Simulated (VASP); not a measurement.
K2Os: single point with PBE

Crystal: K2Os.

```
CELL_PARAMETERS angstrom
0.00000 3.95345 3.95345
3.95345 0.00000 3.95345
3.95345 3.95345 0.00000
ATOMIC_POSITIONS crystal
K 0.25000 0.25000 0.25000
K 0.75000 0.75000 0.75000
Os 0.00000 0.00000 0.00000
```

The cell was generated, and may not be a known phase.

```
Program             : VASP 6.6.1
Task                : single point
Functional          : PBE
Potentials or basis : VASP PAW PBE potentials, release 64 (K_sv, Os)
Cutoff              : 600 eV
k mesh              : 4 × 4 × 4
Occupations         : gaussian, width 0.1 eV
Spin                : collinear spin
Starting moments    : [0.0, 0.0, 1.0] μB
```

The pressure is 0.1 GPa, the net moment is 2.04 μB per cell and the site moments are K -0.00; Os +2.00 μB. The valence electrons inside the program's atomic spheres are K 7.57; Os 6.71.

Levels at points of the mesh, in eV from the Fermi level:
Spin up:
| k point | band 11 | band 12 | band 13 | band 14 | band 15 | band 16 | band 17 | band 18 |
| --- | --- | --- | --- | --- | --- | --- | --- | --- |
| (0.00, 0.00, 0.00) | -1.35 | -1.35 | -1.01 | -1.01 | 2.12 | 2.12 | 2.12 | 4.00 |
| (0.50, 0.00, 0.00) | -1.35 | -1.35 | -0.96 | -0.96 | 0.03 | 2.53 | 2.53 | 4.61 |
| (0.50, 0.50, 0.00) | -1.31 | -1.31 | -1.18 | -0.81 | 0.16 | 2.39 | 2.39 | 2.76 |
Spin down:
| k point | band 8 | band 9 | band 10 | band 11 | band 12 | band 13 | band 14 | band 15 | band 16 | band 17 |
| --- | --- | --- | --- | --- | --- | --- | --- | --- | --- | --- |
| (0.00, 0.00, 0.00) | -14.46 | -3.21 | -0.36 | -0.36 | 0.16 | 0.16 | 0.17 | 2.27 | 2.27 | 2.27 |
| (0.50, 0.00, 0.00) | -14.54 | -2.04 | -0.32 | -0.32 | -0.05 | 0.05 | 0.19 | 0.19 | 2.77 | 2.77 |
| (0.50, 0.50, 0.00) | -14.43 | -1.59 | -0.67 | -0.23 | -0.09 | 0.23 | 0.25 | 0.25 | 2.56 | 2.56 |

Run time: 73 s on 1 thread of Intel Xeon 8481C (shared host), peak memory 0.42 GiB.

Caveat: spin-orbit coupling is left out, which moves the levels of the heavy elements.
